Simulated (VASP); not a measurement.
Ce: single point with LDA

Crystal: Ce.

```
CELL_PARAMETERS angstrom
0.00000 2.26119 2.26119
2.26119 0.00000 2.26119
2.26119 2.26119 0.00000
ATOMIC_POSITIONS crystal
Ce 0.00000 0.00000 0.00000
```

```
Program                : VASP 6.6.1
Task                   : single point
Functional             : LDA
Potentials or basis    : VASP PAW LDA potentials, release 64 (Ce)
Cutoff                 : 500 eV
k mesh                 : 12 × 12 × 12
Occupations            : fermi-dirac, width 1 eV
Spin                   : collinear spin, ferromagnetic start
Starting moments       : [1.0] μB
Dipole correction      : no
Further INCAR settings : ALGO = Normal; EDIFF = 1e-06; NBANDS = 16
```

* Pressure: 21.3 GPa
* Band gap on the k mesh: zero (filled and empty bands overlap)
* Net moment: 0.00 μB per cell
* Valence electrons inside the program's atomic spheres: Ce 10.29

Levels at points of the mesh, in eV from the Fermi level:
Spin up:
```csv
k point,band 2,band 3,band 4,band 5,band 6,band 7,band 8,band 9,band 10,band 11
"(0.00, 0.00, 0.00)",-14.57,-14.57,-14.57,-2.23,0.95,1.93,1.93,1.93,1.96,1.96
"(0.50, 0.00, 0.00)",-18.82,-15.11,-15.11,-2.10,1.02,1.51,1.51,2.09,2.09,2.60
"(0.50, 0.50, 0.00)",-18.49,-16.12,-16.12,-3.36,-2.65,2.18,2.35,2.35,2.52,2.77
```
Spin down:
```
           k point  band 2  band 3  band 4  band 5  band 6  band 7  band 8  band 9  band 10  band 11
(0.00, 0.00, 0.00)  -14.56  -14.56  -14.56   -2.23    0.95    1.93    1.93    1.93     1.96     1.96
(0.50, 0.00, 0.00)  -18.82  -15.11  -15.11   -2.10    1.02    1.51    1.51    2.09     2.09     2.60
(0.50, 0.50, 0.00)  -18.49  -16.12  -16.12   -3.36   -2.65    2.18    2.35    2.35     2.52     2.77
```

It took 25 s on 1 thread of Intel(R) Xeon(R) Processor (Emerald Rapids), with other jobs on the host, peak memory 0.17 GiB.

Caveat: the magnetic or orbital state may not be the lowest; the cell stands under pressure; so wide a smearing shifts energies and pressures; the moments typed at the start vanished in this run; spin-orbit coupling is left out, which moves the levels of the heavy elements; semilocal functionals describe open f shells poorly, which spoils levels, moments and volumes. The state reached can hang on the start; a lower one may exist.
